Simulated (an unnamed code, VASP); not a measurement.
**GeN: VASP beside the unnamed code**

```
CELL_PARAMETERS angstrom
1.43103 -4.69119 0.00000
1.43103 4.69119 0.00000
0.00000 0.00000 2.97695
ATOMIC_POSITIONS crystal
Ge 0.19500 0.80500 0.00000
Ge 0.80500 0.19500 0.00000
N 0.09403 0.90597 0.50000
N 0.90597 0.09403 0.50000
```

Alike in both runs: task relaxation of cell and atoms; functional PBE; k mesh 6 × 6 × 6; occupations gaussian, width 0.1 eV; no spin polarisation.

|  | VASP | unnamed code |
| --- | --- | --- |
| version | VASP 6.6.1 | unnamed code |
| potentials or method | VASP PAW PBE potentials, release 64 (Ge_d, N), cutoff 600 eV | scalar-relativistic, plane waves, PAW |
| valence electrons in the cell | 38 | 38 |

VASP gave:

| Property | Result |
| --- | --- |
| gap on the k mesh at the Fermi level, each at its own relaxed structure (eV) | none |
| relaxed volume (Å³/atom) | 15.82 |
| relaxed cell length with the largest relative difference (Å) | 5.600 |

Problem. What did the unnamed code give for the same quantities?

Solution. gap on the k mesh at the Fermi level, each at its own relaxed structure (eV): none; relaxed volume (Å³/atom): 18.45; relaxed cell length with the largest relative difference (Å): 5.157.

A gap of «none» marks a metal or a gap that the smearing closes. One of these differences is far larger than is usual between the two programs; its cause wasn't traced.

The k mesh is coarse, so the values compare programs but aren't converged. Noted on VASP's run: the volume moved by over 15 %.

Run times:

|  | VASP | unnamed code |
| --- | --- | --- |
| wall time | not given | 191 s |
| run on | 1 core | 1 thread |
| processor | Intel Xeon Platinum 8259CL (Skylake/Cascade Lake) | Arm Neoverse V1 |
| launch command | `mpirun -np 1 vasp_std > vasp.out` | `dft run input.yaml --threads 1 --pin off --max-ram 2048MiB --backend cpu --events-out ev --progress --plain --runs-dir out` |

Each run was timed once on a host shared with other jobs, which can slow it. The unnamed code's time covers its whole relaxation, of 37 steps. The unnamed code was a development build.
